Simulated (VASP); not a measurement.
# HC12 (a cell with a defect) in VASP: a series of runs, part 2 of 2

VASP 6.6.1.

**3. Single point, PBE**

File INCAR:

```
SYSTEM = HC12
PREC = Accurate
ENCUT = 520
EDIFF = 1E-6
ISMEAR = 0
SIGMA = 0.05
LREAL = .False.
LASPH = .True.
NELM = 120
ALGO = Normal
ISIF = 2
LWAVE = .False.
LCHARG = .True.
GGA = PE
LELF = .True.
LVHAR = .True.
NELECT = 48.0
NBANDS = 36
GGA_COMPAT = .False.
```

File KPOINTS:

```
regular mesh
0
Gamma
  6 6 6
  0 0 0
```

File POSCAR:

```
HC12
1.0
   -3.5715485858     -1.7857742929     -1.7857742929
   -1.7857742929     -3.5715485858      1.7857742929
   -3.5715485858      1.7857742929      1.7857742929
C H
12 1
Direct
    0.9166666667      0.6666666667      0.2500000000
    0.5833333333      0.3333333333      0.2500000000
    0.2500000000      0.0000000000      0.2500000000
    0.0833333333      0.3333333333      0.7500000000
    0.7500000000      0.0000000000      0.7500000000
    0.4166666667      0.6666666667      0.7500000000
    0.5416666667      0.6666666667      0.3750000000
    0.2083333333      0.3333333333      0.3750000000
    0.8750000000      0.0000000000      0.3750000000
    0.7083333333      0.3333333333      0.8750000000
    0.3750000000      0.0000000000      0.8750000000
    0.0416666667      0.6666666667      0.8750000000
    0.6875000000      0.6250000000      0.0625000000
```

Potentials or basis: VASP PAW PBE potentials, release 64 (C, H).

Command:

```sh
> cat potpaw_PBE.64/C/POTCAR potpaw_PBE.64/H/POTCAR > POTCAR
> mpirun -np 1 vasp_std > vasp.out
```

OUTCAR:

```text
SYSTEM = HC12
   PREC = Accurate
   ENCUT = 520
   EDIFF = 1E-6
   ISMEAR = 0
   LREAL = .False.
   LASPH = .True.
   NELM = 120
   ISIF = 2
   GGA = PE
   NELECT = 48.0

 ion  position               nearest neighbor table
   1  0.917  0.667  0.250-   9 1.55   7 1.55  12 1.55   8 1.55
   2  0.583  0.333  0.250-   8 1.55  10 1.55   9 1.55   7 1.55
   3  0.250  0.000  0.250-   8 1.55   9 1.55  11 1.55   7 1.55
   4  0.083  0.333  0.750-   8 1.55  10 1.55  11 1.55  12 1.55
   5  0.750  0.000  0.750-  10 1.55   9 1.55  11 1.55  12 1.55
   6  0.417  0.667  0.750-  11 1.55   7 1.55  12 1.55  10 1.55
   7  0.542  0.667  0.375-  13 1.30   6 1.55   1 1.55   3 1.55   2 1.55
   8  0.208  0.333  0.375-   3 1.55   2 1.55   4 1.55   1 1.55
   9  0.875  0.000  0.375-   1 1.55   3 1.55   5 1.55   2 1.55
  10  0.708  0.333  0.875-   5 1.55   4 1.55   2 1.55   6 1.55
  11  0.375  0.000  0.875-   6 1.55   5 1.55   3 1.55   4 1.55
  12  0.042  0.667  0.875-   1 1.55   6 1.55   5 1.55   4 1.55
  13  0.688  0.625  0.062-   7 1.30

  LATTYP: Found a base centered monoclinic cell.
 ALAT       =     4.3742358134
 B/A-ratio  =     1.7320508076
 C/A-ratio  =     1.0000000000
 COS(beta)  =    -0.3333333333

  Lattice vectors:

 A1 = (   1.7857742929,  -1.7857742929,   3.5715485858)
 A2 = (   1.7857742929,   3.5715485858,  -1.7857742929)
 A3 = (  -3.5715485858,   1.7857742929,   1.7857742929)

Analysis of symmetry for initial positions (statically):
=====================================================================
 Subroutine PRICEL returns:
 Original cell was already a primitive cell.

 Routine SETGRP: Setting up the symmetry group for a
 base centered monoclinic supercell.

 Subroutine GETGRP returns: Found  1 space group operations
 (whereof  1 operations were pure point group operations)
 out of a pool of  4 trial point group operations.

The static configuration has the point symmetry C_1 .

Analysis of symmetry for dynamics (positions and initial velocities):
=====================================================================
 Subroutine PRICEL returns:
 Original cell was already a primitive cell.

 Routine SETGRP: Setting up the symmetry group for a
 base centered monoclinic supercell.

 Subroutine GETGRP returns: Found  1 space group operations
 (whereof  1 operations were pure point group operations)
 out of a pool of  4 trial point group operations.

The dynamic configuration has the point symmetry C_1 .

 Subroutine INISYM returns: Found  1 space group operations
 (whereof  1 operations are pure point group operations),
 and found     1 'primitive' translations

----------------------------------------------------------------------------------------

                                     Primitive cell

  volume of cell :      68.3378

  direct lattice vectors                    reciprocal lattice vectors
    -3.571548586 -1.785774293 -1.785774293    -0.139995296 -0.046665099 -0.233325493
    -1.785774293 -3.571548586  1.785774293     0.000000000 -0.186660394  0.186660394
    -3.571548586  1.785774293  1.785774293    -0.139995296  0.139995296  0.139995296

  length of vectors
     4.374235813  4.374235813  4.374235813     0.276074446  0.263977661  0.242478965

[... 87 lines left out ...]
   dimension x,y,z NGX =    36 NGY =   36 NGZ =   36
   dimension x,y,z NGXF=    72 NGYF=   72 NGZF=   72
   ions per type =              12   1
   NGX,Y,Z   is equivalent  to a cutoff of  13.68, 13.68, 13.68 a.u.
   NGXF,Y,Z  is equivalent  to a cutoff of  27.36, 27.36, 27.36 a.u.
 SYSTEM =  HC12
   PREC   = accura    normal or accurate (medium, high low for compatibility)
   ISTART =      0    job   : 0-new  1-cont  2-samecut
   ICHARG =      2    charge: 1-file 2-atom 10-const
   ISPIN  =      1    spin polarized calculation?
   LNONCOLLINEAR =      F non collinear calculations
   LSORBIT =      F    spin-orbit coupling
   LASPH  =      T    aspherical Exc in radial PAW
   ENCUT  =  520.0 eV  38.22 Ry    6.18 a.u.   8.13  8.13  8.13*2*pi/ulx,y,z
   NELM   =    120;   NELMIN=  2; NELMDL= -5     # of ELM steps
   EDIFF  = 0.1E-05   stopping-criterion for ELM
   LREAL  =      F    real-space projection
   EDIFFG = 0.1E-04   stopping-criterion for IOM
   NSW    =      0    number of steps for IOM
   IBRION =     -1    ionic relax: 0-MD 1-quasi-New 2-CG
   NFREE  =      0    steps in history (QN), initial steepest desc. (CG)
   ISIF   =      2    stress and relaxation
   ISYM   =      2    0-nonsym 1-usesym 2-fastsym
   POTIM  = 0.5000    time-step for ionic-motion
   TEBEG  =    0.0;   TEEND  =   0.0 temperature during run
   PSTRESS=    0.0 pullay stress
   NELECT =      48.0000    total number of electrons
   NUPDOWN=      -1.0000    fix difference up-down
   EMIN   =  10.00;   EMAX   =-10.00  energy-range for DOS
   EFERMI =   0.00;   METHOD = LEGACY
   ISMEAR =     0;   SIGMA  =   0.05  broadening in eV -4-tet -1-fermi 0-gaus
   EFERMI_NEDOS =   21; number of points for ismear=-14 and -15
   IALGO  =     38    algorithm
   IMIX   =      4    mixing-type and parameters
     AMIX     =   0.40;   BMIX     =  1.00
     AMIX_MAG =   1.60;   BMIX_MAG =  1.00
  volume/ion in A,a.u.               =       5.26        35.47
  Fermi-wavevector in a.u.,A,eV,Ry     =   1.455241  2.750007 28.813417  2.117726
  Thomas-Fermi vector in A             =   2.572298
   LORBIT       =      0    0 simple, 1 ext, 2 COOP (PROOUT), +10 PAW based schemes
   GGA     = PE    functional components
   LHFCALC =     F    Hartree Fock is set to
   AEXX    =    0.0000 exact exchange contribution
   IVDW    =     0    specifies the selected vdW correction
   LEPSILON=     F    determine dielectric tensor
   LRPA    =     F    only Hartree local field effects (RPA)
 non-spin polarized calculation
 Gauss-broadening in eV      SIGMA  =   0.05
  energy-cutoff  :      520.00
  volume of cell :       68.34
 maximum number of plane-waves:      1862
 NGX is ok and might be reduce to    36

 number of electron      48.0000003 magnetization

 Free energy of the ion-electron system (eV)
  ---------------------------------------------------
  ext. energy  EPLUGINS =         0.00000000
  ---------------------------------------------------
  free energy    TOTEN  =      -118.34652802 eV

  energy without entropy =     -118.34652802  energy(sigma->0) =     -118.34652802

 E-fermi :  10.1034     XC(G=0): -13.2636

 val. band max:        9.8534943522   @ k =   0.0000   0.0000   0.0000
 cond. band min:      11.3679082963   @ k =  -0.3333   0.3333   0.5000
 fundamental gap:      1.5144139442
 Fermi energy:        10.1033531073

 k-point     1 :       0.0000    0.0000    0.0000
  band No.  band energies     occupation
      1     -12.0106      2.00000
      2      -5.9856      2.00000
      3      -5.1664      2.00000
      4      -4.3984      2.00000
      5      -4.2177      2.00000
      6      -3.8235      2.00000
[... 925 lines left out ...]
     35      18.9246      0.00000
     36      19.9681      0.00000

 [... further k-points ...]

------------------------ aborting loop because EDIFF is reached ----------------------------------------

  FORCE on cell =-STRESS in cart. coord.  units (eV):
  Direction    XX          YY          ZZ          XY          YZ          ZX
  --------------------------------------------------------------------------------------
  -------------------------------------------------------------------------------------
  Total       -8.4343821     -8.5386820     -8.0291209      0.3219207      0.1705839     -0.1324146
  in kB     -197.7438156   -200.1891220   -188.2424784      7.5474212      3.9993348     -3.1044553
  external PRESSURE =    -195.3918053 kB  Pullay stress =       0.0000000 kB

 VOLUME and BASIS-vectors are now :
 -----------------------------------------------------------------------------
  energy-cutoff  :      520.00
  volume of cell :       68.34
      direct lattice vectors                 reciprocal lattice vectors
    -3.571548586 -1.785774293 -1.785774293    -0.139995296 -0.046665099 -0.233325493
    -1.785774293 -3.571548586  1.785774293     0.000000000 -0.186660394  0.186660394
    -3.571548586  1.785774293  1.785774293    -0.139995296  0.139995296  0.139995296

 POSITION                                       TOTAL-FORCE (eV/Angst)
 -----------------------------------------------------------------------------------
     -5.35732     -3.57155     -0.00000        -1.440151     -0.475620     -0.274177
     -3.57155     -1.78577     -0.00000         0.449366      1.364796     -0.192090
     -1.78577      0.00000      0.00000         0.308186     -0.197259      0.778959
     -3.57155      0.00000      1.78577         0.120201     -0.160098     -0.787446
     -5.35732      0.00000      0.00000         0.221938     -0.323504     -0.051862
     -5.35732     -1.78577      1.78577        -0.083067      0.256853      0.156686
     -4.46444     -2.67866      0.89289        -0.337744      0.382039      1.304799
     -2.67866     -0.89289      0.89289         0.129430      0.023747      0.146560
     -4.46444     -0.89289     -0.89289        -0.123335     -0.105591      0.105979
     -6.25021     -0.89289      0.89289         0.978972      0.056473     -0.658689
     -4.46444      0.89289      0.89289         0.461292     -0.499556      0.236682
     -4.46444     -0.89289      2.67866        -0.025729     -1.012872     -0.672565
     -3.79477     -3.34833     -0.00000        -0.659361      0.690591     -0.092836
 -----------------------------------------------------------------------------------
    total drift:                                0.000005     -0.000021      0.000004

  FREE ENERGIE OF THE ION-ELECTRON SYSTEM (eV)
  ---------------------------------------------------
  free  energy   TOTEN  =      -118.3465280203 eV

  energy  without entropy=     -118.3465280203  energy(sigma->0) =     -118.34652802
```

Run time: 6.5 min. Hardware: 1 thread of Oxide Virtual Turin-like, shared host; peak memory 0.29 GiB.

What came out:

```
Free energy   : -118.3465 eV
Largest force : 1.541 eV/Å
```

Forces in eV/Å, atoms in the order of the input:
```
C   -1.440 -0.476 -0.274
C    0.449  1.365 -0.192
C    0.308 -0.197  0.779
C    0.120 -0.160 -0.787
C    0.222 -0.324 -0.052
C   -0.083  0.257  0.157
C   -0.338  0.382  1.305
C    0.129  0.024  0.147
C   -0.123 -0.106  0.106
C    0.979  0.056 -0.659
C    0.461 -0.500  0.237
C   -0.026 -1.013 -0.673
H   -0.659  0.691 -0.093
```

Caveat: the cell carries a net charge on a neutralising background, which shifts energy and pressure; the cell is charged against a uniform background, so pressure and absolute levels hang on convention.
